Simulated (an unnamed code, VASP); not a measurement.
# InSe: VASP beside the unnamed code

```
CELL_PARAMETERS angstrom
2.04438 1.18032 9.20160
-2.04438 1.18032 9.20160
0.00000 -2.36064 9.20160
ATOMIC_POSITIONS crystal
In 0.00492 0.00492 0.00492
In 0.10727 0.10727 0.10727
Se 0.62549 0.62549 0.62549
Se 0.82003 0.82003 0.82003
```

Alike in both runs: functional PBE; k mesh 12 × 12 × 12; occupations gaussian, width 0.02 eV; no spin polarisation.

The unnamed code relaxed the structure, and its values are those at the end. VASP's run is a single point on that final structure, the one shown.

|  | VASP | unnamed code |
| --- | --- | --- |
| version | VASP 6.6.1 | unnamed code |
| potentials or method | VASP PAW PBE potentials, release 64 (In_d, Se) | scalar-relativistic, plane waves, PAW |
| plane-wave cutoff (eV) | 520 | 420 |
| valence electrons in the cell | 38 | 58 |

```tsv
	VASP	unnamed code	unnamed code less VASP
gap on the k mesh at the Fermi level (eV)	0.69	0.70	+0.011
least direct gap on the mesh (eV)	0.69	0.70	+0.011
pressure (GPa)	0.0	0.0	-0.03
rms of the force components (eV/Å)	0.006	0.002	-0.0037
```

VASP's potentials hold 38 valence electrons a cell and the unnamed code's 58, so a difference there can come from the potentials and not from the codes.

Time and hardware:

|  | VASP | unnamed code |
| --- | --- | --- |
| wall time | not given | 13 min |
| run on | 1 core | 1 thread |
| processor | Intel Xeon 8259CL | Intel Xeon Platinum 8375C (Ice Lake) |
| launch command | `mpirun -np 1 vasp_std > vasp.out` | `dft run input.yaml --threads 1 --pin off --max-ram 2560MiB --backend cpu --events-out ev --progress --plain --runs-dir out` |

Each run was timed once on a host shared with other jobs, which can slow it. The unnamed code's time covers its whole relaxation, of 9 steps. The unnamed code was a development build. These times show the scale of the cost.
